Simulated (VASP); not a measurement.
The system is CS2.

```
CELL_PARAMETERS angstrom
3.64579 -2.99431 0.00000
3.64579 2.99431 0.00000
0.00000 0.00000 9.85126
ATOMIC_POSITIONS crystal
S 0.18152 0.81848 0.88687
S 0.31848 0.68152 0.38687
S 0.68152 0.31848 0.61313
S 0.81848 0.18152 0.11313
C 0.50000 0.50000 0.50000
C 0.00000 0.00000 0.00000
```

| Item | Value |
| --- | --- |
| Program | VASP 6.6.1 |
| Task | relaxation of cell and atoms |
| Functional | PBEsol |
| Dispersion | D3(BJ) |
| Potentials or basis | VASP PAW PBE potentials, release 64 (S, C) |
| Cutoff | 600 eV |
| k mesh | 6 × 6 × 3 |
| Occupations | fermi-dirac, width 0.05 eV |
| Spin | no spin polarisation |

At the start: pressure -0.9 GPa; volume 35.85 Å³/atom.

Task: How do energy, volume and symmetry change on relaxing?

Result: Over 39 steps the energy falls by 57.5 meV/atom and the volume is 22.60 Å³/atom (-37.0 %); space group Cmce (No. 64, to 0.1 Å) before and after.

Step by step:
| step | energy change (eV) | largest force (eV/Å) | pressure (GPa) | volume (Å³) |
| --- | --- | --- | --- | --- |
| 1 | 0.0000 | 0.1286 | -0.89 | 215.09 |
| 2 | 0.0165 | 1.1136 | 1.02 | 208.92 |
| 3 | -0.0070 | 0.2952 | -0.25 | 212.87 |
| 4 | -0.0281 | 0.2984 | -0.25 | 208.15 |
| 5 | -0.0928 | 0.3341 | -0.22 | 194.39 |
| 6 | -0.2201 | 0.5064 | 0.16 | 168.63 |
| 7 | -0.2493 | 1.2534 | 4.31 | 123.81 |
| 8 | -0.2952 | 1.0217 | 1.89 | 144.10 |
| 9 | -0.2988 | 1.1141 | 2.53 | 137.21 |
| 10 | -0.3061 | 1.0184 | 2.37 | 136.45 |
| 11 | -0.3227 | 0.7381 | 1.88 | 134.19 |
| 12 | -0.3324 | 0.2086 | 0.96 | 129.74 |
| 13 | -0.3329 | 0.2978 | 1.11 | 130.50 |
| 14 | -0.3346 | 0.2776 | 1.01 | 131.01 |
| 15 | -0.3386 | 0.2187 | 0.74 | 132.54 |
| 16 | -0.3426 | 0.1038 | 0.24 | 135.65 |
| 17 | -0.3428 | 0.0724 | 0.10 | 136.52 |
| 18 | -0.3428 | 0.0682 | 0.09 | 136.64 |
| 19 | -0.3429 | 0.0473 | 0.04 | 136.49 |
| 20 | -0.3431 | 0.0220 | -0.07 | 136.10 |
| 21 | -0.3432 | 0.0187 | -0.04 | 135.91 |
| 22 | -0.3435 | 0.0181 | 0.04 | 135.36 |
| 23 | -0.3434 | 0.0447 | 0.20 | 134.25 |
| 24 | -0.3436 | 0.0288 | 0.11 | 134.84 |
| 25 | -0.3437 | 0.0185 | 0.02 | 134.72 |
| 26 | -0.3437 | 0.0373 | -0.02 | 134.66 |
| 27 | -0.3438 | 0.0312 | 0.00 | 134.57 |
| 28 | -0.3440 | 0.0146 | 0.06 | 134.31 |
| 29 | -0.3440 | 0.0076 | 0.09 | 134.19 |
| 30 | -0.3441 | 0.0128 | 0.07 | 134.28 |
| 31 | -0.3443 | 0.0290 | 0.02 | 134.52 |
| 32 | -0.3445 | 0.0616 | -0.09 | 135.01 |
| 33 | -0.3445 | 0.0564 | -0.08 | 135.04 |
| 34 | -0.3446 | 0.0414 | -0.04 | 135.12 |
| 35 | -0.3447 | 0.0118 | 0.02 | 135.29 |
| 36 | -0.3446 | 0.0491 | 0.15 | 135.62 |
| 37 | -0.3447 | 0.0077 | 0.06 | 135.39 |
| 38 | -0.3447 | 0.0066 | 0.05 | 135.44 |
| 39 | -0.3448 | 0.0042 | 0.04 | 135.58 |

Final structure:
```
CELL_PARAMETERS angstrom
2.93656 -2.61742 0.00000
2.93656 2.61742 0.00000
0.00000 0.00000 8.81988
ATOMIC_POSITIONS crystal
S 0.20353 0.79647 0.87177
S 0.29647 0.70353 0.37177
S 0.70353 0.29647 0.62823
S 0.79647 0.20353 0.12823
C 0.50000 0.50000 0.50000
C 0.00000 0.00000 0.00000
```

Caveat: the volume moved by over 15 % at a fixed basis, so the end points are rough; the PAW data sets were made with another functional, which shifts forces and pressure a little.

The PBEsol+D3(BJ) cell relaxation behind this (6 atoms in its input) took 30 min on one MPI rank of Intel Xeon Platinum 8488C (Sapphire Rapids). Command: `mpirun -np 1 vasp_std > vasp.out`. The host was shared with other jobs, which can slow a run.
